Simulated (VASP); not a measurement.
# GaC3H9 in VASP: single point with PBE+D3(BJ)

Aim: the single point of GaC3H9 with PBE+D3(BJ).

All numbers are computed with VASP 6.6.1; they aren't measurements. Logs are shortened: lines on timing, memory, paths and dates and some standing lists are left out, and cuts for length are marked.

**1. The cell of the first run**

The cell holds a molecule in a box, 13 atoms: a = 15.299 Å, b = 15.942 Å, c = 15.000 Å, α = 90.00°, β = 90.00°, γ = 90.00°.

**2. Single point, PBE+D3(BJ)**

File INCAR:

```
PREC = Accurate
ENCUT = 520
EDIFF = 1E-6
ISMEAR = 0
SIGMA = 0.005
LREAL = False
LASPH = True
NELM = 120
ALGO = Normal
ISIF = 2
LWAVE = False
LCHARG = False
GGA = PE
IVDW = 12
ISYM = 0
NBANDS = 29
GGA_COMPAT = False
NELMDL = -8
```

File KPOINTS:

```
Automatic mesh
0
Gamma
  1 1 1
```

File POSCAR:

```
GaH9C3
1.0
   15.2987813597      0.0000000000      0.0000000000
    0.0000000000     15.9421707347      0.0000000000
    0.0000000000      0.0000000000     15.0000000000
Ga C H
1 3 9
Direct
    0.4862177594      0.5007580655      0.5009399036
    0.6154562096      0.5007584759      0.4983171849
    0.4218961023      0.6083510519      0.5010442207
    0.4218262397      0.3932032490      0.5019313907
    0.6399022535      0.4987665371      0.5673365085
    0.6415812072      0.4454681943      0.4638056082
    0.6418748460      0.5576441900      0.4671641427
    0.4124615945      0.6290794050      0.4316814564
    0.3569885261      0.6026218877      0.5315612278
    0.4586787323      0.6578808361      0.5353698214
    0.4073626155      0.3747710539      0.4327352698
    0.4604521558      0.3424883376      0.5318724809
    0.3591573545      0.3983315489      0.5371157569
```

Potentials or basis: VASP PAW PBE potentials, release 64 (Ga_d, C, H).

Launch:

```sh
$ cat potpaw_PBE.64/Ga_d/POTCAR potpaw_PBE.64/C/POTCAR potpaw_PBE.64/H/POTCAR > POTCAR
$ mpirun -np 1 vasp_gam > vasp.out
```

OUTCAR:

```text
PREC = Accurate
   ENCUT = 520
   EDIFF = 1E-6
   ISMEAR = 0
   LREAL = False
   LASPH = True
   NELM = 120
   ISIF = 2
   GGA = PE
   IVDW = 12
   ISYM = 0
   NELMDL = -8
 IVDW          = 12

 ion  position               nearest neighbor table
   1  0.486  0.501  0.501-   3 1.98   4 1.98   2 1.98
   2  0.615  0.501  0.498-   7 1.10   6 1.10   5 1.10   1 1.98
   3  0.422  0.608  0.501-   9 1.10  10 1.10   8 1.10   1 1.98
   4  0.422  0.393  0.502-  13 1.10  12 1.10  11 1.10   1 1.98
   5  0.640  0.499  0.567-   2 1.10
   6  0.642  0.445  0.464-   2 1.10
   7  0.642  0.558  0.467-   2 1.10
   8  0.412  0.629  0.432-   3 1.10
   9  0.357  0.603  0.532-   3 1.10
  10  0.459  0.658  0.535-   3 1.10
  11  0.407  0.375  0.433-   4 1.10
  12  0.460  0.342  0.532-   4 1.10
  13  0.359  0.398  0.537-   4 1.10

IMPORTANT INFORMATION: All symmetrisations will be switched off!
NOSYMM: (Re-)initialisation of all symmetry stuff for point group C_1.

----------------------------------------------------------------------------------------

                                     Primitive cell

  volume of cell :    3658.4368

  direct lattice vectors                    reciprocal lattice vectors
    15.298781360  0.000000000  0.000000000     0.065364683  0.000000000  0.000000000
     0.000000000 15.942170735  0.000000000     0.000000000  0.062726715  0.000000000
     0.000000000  0.000000000 15.000000000     0.000000000  0.000000000  0.066666667

  length of vectors
    15.298781360 15.942170735 15.000000000     0.065364683  0.062726715  0.066666667

  position of ions in fractional coordinates (direct lattice)
     0.486217759  0.500758066  0.500939904
     0.615456210  0.500758476  0.498317185
     0.421896102  0.608351052  0.501044221
     0.421826240  0.393203249  0.501931391
     0.639902253  0.498766537  0.567336508
     0.641581207  0.445468194  0.463805608
     0.641874846  0.557644190  0.467164143
     0.412461595  0.629079405  0.431681456
     0.356988526  0.602621888  0.531561228
     0.458678732  0.657880836  0.535369821
     0.407362615  0.374771054  0.432735270
     0.460452156  0.342488338  0.531872481
     0.359157354  0.398331549  0.537115757

  ion indices of the primitive-cell ions
   primitive index   ion index
                 1           1
                 2           2
                 3           3
                 4           4
                 5           5
                 6           6
                 7           7
                 8           8
                 9           9
                10          10
                11          11
                12          12
                13          13

----------------------------------------------------------------------------------------

 KPOINTS: Automatic mesh

Automatic generation of k-mesh.
 Grid dimensions read from file:
 generate k-points for:    1    1    1

 Generating k-lattice:

  Cartesian coordinates                     Fractional coordinates (reciprocal lattice)
     0.065364683  0.000000000  0.000000000     1.000000000  0.000000000  0.000000000
     0.000000000  0.062726715  0.000000000     0.000000000  1.000000000  0.000000000
     0.000000000  0.000000000  0.066666667     0.000000000  0.000000000  1.000000000

  Length of vectors
     0.065364683  0.062726715  0.066666667

  Shift w.r.t. Gamma in fractional coordinates (k-lattice)
     0.000000000  0.000000000  0.000000000

 Subroutine IBZKPT returns following result:
 ===========================================

 Found      1 irreducible k-points:

 Following reciprocal coordinates:
            Coordinates               Weight
  0.000000  0.000000  0.000000      1.000000
   k-points           NKPTS =      1   k-points in BZ     NKDIM =      1   number of bands    NBANDS=     29
   number of dos      NEDOS =    301   number of ions     NIONS =     13
   total plane-waves  NPLWV = ******
   dimension x,y,z NGX =   120 NGY =  120 NGZ =  112
   dimension x,y,z NGXF=   240 NGYF=  240 NGZF=  224
   ions per type =               1   3   9
   NGX,Y,Z   is equivalent  to a cutoff of  13.04, 12.51, 12.41 a.u.
   NGXF,Y,Z  is equivalent  to a cutoff of  26.08, 25.03, 24.83 a.u.
 SYSTEM =  unknown system
   PREC   = accura    normal or accurate (medium, high low for compatibility)
   ISTART =      0    job   : 0-new  1-cont  2-samecut
   ICHARG =      2    charge: 1-file 2-atom 10-const
   ISPIN  =      1    spin polarized calculation?
   LNONCOLLINEAR =      F non collinear calculations
   LSORBIT =      F    spin-orbit coupling
   LASPH  =      T    aspherical Exc in radial PAW
   ENCUT  =  520.0 eV  38.22 Ry    6.18 a.u.  28.45 29.64 27.89*2*pi/ulx,y,z
   NELM   =    120;   NELMIN=  2; NELMDL= -8     # of ELM steps
   EDIFF  = 0.1E-05   stopping-criterion for ELM
   LREAL  =      F    real-space projection
   EDIFFG = 0.1E-04   stopping-criterion for IOM
   NSW    =      0    number of steps for IOM
   IBRION =     -1    ionic relax: 0-MD 1-quasi-New 2-CG
   NFREE  =      0    steps in history (QN), initial steepest desc. (CG)
   ISIF   =      2    stress and relaxation
   ISYM   =      0    0-nonsym 1-usesym 2-fastsym
   POTIM  = 0.5000    time-step for ionic-motion
   TEBEG  =    0.0;   TEEND  =   0.0 temperature during run
   PSTRESS=    0.0 pullay stress
   NELECT =      34.0000    total number of electrons
   NUPDOWN=      -1.0000    fix difference up-down
   EMIN   =  10.00;   EMAX   =-10.00  energy-range for DOS
   EFERMI =   0.00;   METHOD = LEGACY
   ISMEAR =     0;   SIGMA  =   0.01  broadening in eV -4-tet -1-fermi 0-gaus
   EFERMI_NEDOS =   21; number of points for ismear=-14 and -15
   IALGO  =     38    algorithm
   IMIX   =      4    mixing-type and parameters
     AMIX     =   0.40;   BMIX     =  1.00
     AMIX_MAG =   1.60;   BMIX_MAG =  1.00
  volume/ion in A,a.u.               =     281.42      1899.10
  Fermi-wavevector in a.u.,A,eV,Ry     =   0.344193  0.650431  1.611871  0.118469
  Thomas-Fermi vector in A             =   1.250994
   LORBIT       =      0    0 simple, 1 ext, 2 COOP (PROOUT), +10 PAW based schemes
   GGA     = PE    functional components
   LHFCALC =     F    Hartree Fock is set to
   AEXX    =    0.0000 exact exchange contribution
   IVDW    =    12    specifies the selected vdW correction
   LEPSILON=     F    determine dielectric tensor
   LRPA    =     F    only Hartree local field effects (RPA)
 non-spin polarized calculation
 Gauss-broadening in eV      SIGMA  =   0.01
  energy-cutoff  :      520.00
  volume of cell :     3658.44
 maximum number of plane-waves:     49269
 NGX is ok and might be reduce to   120
   NGX = 57   NGY = 59   NGZ = 55

 number of electron      33.9999996 magnetization

 Free energy of the ion-electron system (eV)
  ---------------------------------------------------
  ext. energy  EPLUGINS =         0.00000000
  ---------------------------------------------------
  free energy    TOTEN  =       -62.39075266 eV

  energy without entropy =      -62.39075266  energy(sigma->0) =      -62.39075266

 E-fermi :  -6.0225     XC(G=0):  -0.5120

 val. band max:       -6.0624356763   @ k =   0.0000   0.0000   0.0000
 cond. band min:      -1.2148128078   @ k =   0.0000   0.0000   0.0000
 fundamental gap:      4.8476228686
 Fermi energy:        -6.0224569133

 k-point     1 :       0.0000    0.0000    0.0000
  band No.  band energies     occupation
      1     -18.4665      2.00000
      2     -18.2112      2.00000
      3     -18.2087      2.00000
      4     -18.1813      2.00000
      5     -18.1760      2.00000
      6     -16.5341      2.00000
[... 21 lines left out ...]
     28       0.9391      0.00000
     29       0.9697      0.00000

------------------------ aborting loop because EDIFF is reached ----------------------------------------

 Edisp (eV)   -0.21241

 E8    (eV) :    -0.0689

  FORCE on cell =-STRESS in cart. coord.  units (eV):
  Direction    XX          YY          ZZ          XY          YZ          ZX
  --------------------------------------------------------------------------------------
  -------------------------------------------------------------------------------------
  Total      -0.08393    -0.08770    -0.04107    -0.00009    -0.00031     0.00290
  in kB      -0.03676    -0.03841    -0.01799    -0.00004    -0.00014     0.00127
  external pressure =       -0.03 kB  Pullay stress =        0.00 kB

 VOLUME and BASIS-vectors are now :
 -----------------------------------------------------------------------------
  energy-cutoff  :      520.00
  volume of cell :     3658.44
      direct lattice vectors                 reciprocal lattice vectors
    15.298781360  0.000000000  0.000000000     0.065364683  0.000000000  0.000000000
     0.000000000 15.942170735  0.000000000     0.000000000  0.062726715  0.000000000
     0.000000000  0.000000000 15.000000000     0.000000000  0.000000000  0.066666667

 POSITION                                       TOTAL-FORCE (eV/Angst)
 -----------------------------------------------------------------------------------
      7.43854      7.98317      7.51410         0.000299     -0.000616      0.004394
      9.41573      7.98318      7.47476        -0.027135     -0.000461     -0.002954
      6.45450      9.69844      7.51566         0.010677     -0.017752      0.000889
      6.45343      6.26851      7.52897         0.013304      0.018822     -0.000218
      9.78972      7.95142      8.51005         0.009727     -0.000593      0.023864
      9.81541      7.10173      6.95708         0.007518     -0.020873     -0.011491
      9.81990      8.89006      7.00746         0.007984      0.021667     -0.010244
      6.31016     10.02889      6.47522        -0.002614      0.005386     -0.024470
      5.46149      9.60710      7.97342        -0.020832     -0.004439      0.009799
      7.01723     10.48805      8.03055         0.013272      0.014874      0.011793
      6.23215      5.97466      6.49103        -0.004980     -0.004261     -0.023968
      7.04436      5.46001      7.97809         0.014044     -0.015294      0.010762
      5.49467      6.35027      8.05674        -0.021264      0.003539      0.011842
 -----------------------------------------------------------------------------------
    total drift:                                0.001130     -0.000170     -0.000801

  FREE ENERGIE OF THE ION-ELECTRON SYSTEM (eV)
  ---------------------------------------------------
  free  energy   TOTEN  =       -62.6031650968 eV

  energy  without entropy=      -62.6031650968  energy(sigma->0) =      -62.60316510
```

It took 7 min on 1 thread of Intel Xeon (Emerald Rapids), shared host; peak memory 2.3 GiB.

What came out:

```
Free energy                     : -62.6032 eV
Largest force                   : 0.027 eV/Å
Gap between the frontier levels : 4.85 eV
Dispersion energy per atom      : -0.016 eV
```

Forces on the atoms (eV/Å):
```
Ga   0.000 -0.001  0.004
C   -0.027  0.000 -0.003
C    0.011 -0.018  0.001
C    0.013  0.019  0.000
H    0.010 -0.001  0.024
H    0.008 -0.021 -0.011
H    0.008  0.022 -0.010
H   -0.003  0.005 -0.024
H   -0.021 -0.004  0.010
H    0.013  0.015  0.012
H   -0.005 -0.004 -0.024
H    0.014 -0.015  0.011
H   -0.021  0.004  0.012
```

Levels at points of the mesh, in eV from the valence-band top:
```tsv
k point	band 13	band 14	band 15	band 16	band 17	band 18	band 19	band 20	band 21	band 22
(0.00, 0.00, 0.00)	-3.00	-3.00	-2.90	0.00	0.00	4.85	5.35	6.17	6.19	6.35
```
